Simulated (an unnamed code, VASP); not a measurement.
Ag2O: VASP beside the unnamed code

INCAR

```
ALGO = Normal ; EDIFF = 1E-7
EDIFFG = -0.005 ; ENCUT = 600
GGA = PE ; GGA_COMPAT = False
IBRION = 2 ; ISIF = 3
ISMEAR = 0 ; IVDW = 12
LASPH = True ; LCHARG = False
LREAL = False ; LWAVE = False
NELM = 120 ; NELMIN = 4
NSW = 70 ; PREC = Accurate
SIGMA = 0.1
```

KPOINTS

```
k-points
0
Gamma
  8 8 8
```

Contents of POSCAR:

```
Ag2O
1.0
    4.8119826548      0.0000000000      0.0000000000
    0.0000000000      4.8119826548      0.0000000000
    0.0000000000      0.0000000000      4.8119826548
Ag O
4 2
Direct
    0.2500000000      0.2500000000      0.2500000000
    0.2500000000      0.7500000000      0.7500000000
    0.7500000000      0.7500000000      0.2500000000
    0.7500000000      0.2500000000      0.7500000000
    0.0000000000      0.0000000000      0.0000000000
    0.5000000000      0.5000000000      0.5000000000
```

Input for the unnamed code:

```yaml
crystal:
  lattice:
    - [4.8119826548, 0.0, 0.0]
    - [0.0, 4.8119826548, 0.0]
    - [0.0, 0.0, 4.8119826548]
  atoms:
    - { symbol: Ag, position: [0.25, 0.25, 0.25] }
    - { symbol: Ag, position: [0.25, 0.75, 0.75] }
    - { symbol: Ag, position: [0.75, 0.75, 0.25] }
    - { symbol: Ag, position: [0.75, 0.25, 0.75] }
    - { symbol: O, position: [0.0, 0.0, 0.0] }
    - { symbol: O, position: [0.5, 0.5, 0.5] }
basis:
  ecutwfc: 420
kpoints:
  mp_grid: { grid: [8, 8, 8] }
hamiltonian:
  xc: pbe
  dispersion: d3bj
scf:
  occupations: { method: gaussian, width: 0.1 }
output:
  forces: true
  stress: true
  eigenvalues: true
relax:
  adjacent_minimum: "off"
  f_tol: 0.005
  max_steps: 50
  cell: { stress_tol: 0.05 }
```

Alike in both runs: task relaxation of cell and atoms; functional PBE; dispersion D3(BJ); k mesh 8 × 8 × 8; occupations gaussian, width 0.1 eV; no spin polarisation.

|  | VASP | unnamed code |
| --- | --- | --- |
| version | VASP 6.6.1 | unnamed code |
| potentials or method | VASP PAW PBE potentials, release 64 (Ag, O) | scalar-relativistic, plane waves, PAW |
| plane-wave cutoff (eV) | 600 | 420 |
| valence electrons in the cell | 56 | 88 |

|  | VASP | unnamed code | unnamed code less VASP |
| --- | --- | --- | --- |
| gap on the k mesh at the Fermi level, each at its own relaxed structure (eV) | none | none | - |
| relaxed volume (Å³/atom) | 17.87 | 17.91 | +0.048 |
| relaxed length of the cell vector where the two differ most in proportion (Å) | 4.750 | 4.755 | +0.0042 |

A gap of «none» marks a metal or a gap that the smearing closes. VASP's potentials hold 56 valence electrons a cell and the unnamed code's 88, so a difference there can come from the potentials and not from the codes.

Run times:

- unnamed code: 46 s of wall time on 2 threads of an AMD EPYC (Zen 3), started by `dft run input.yaml --threads 2 --pin off --max-ram 5120MiB --backend cpu --events-out ev --progress --plain --runs-dir out`.

Each time is that of a single run on a host shared with other jobs, which can slow it. The unnamed code's time covers its whole relaxation, of 4 steps. The unnamed code was a development build. These times show the scale of the cost.
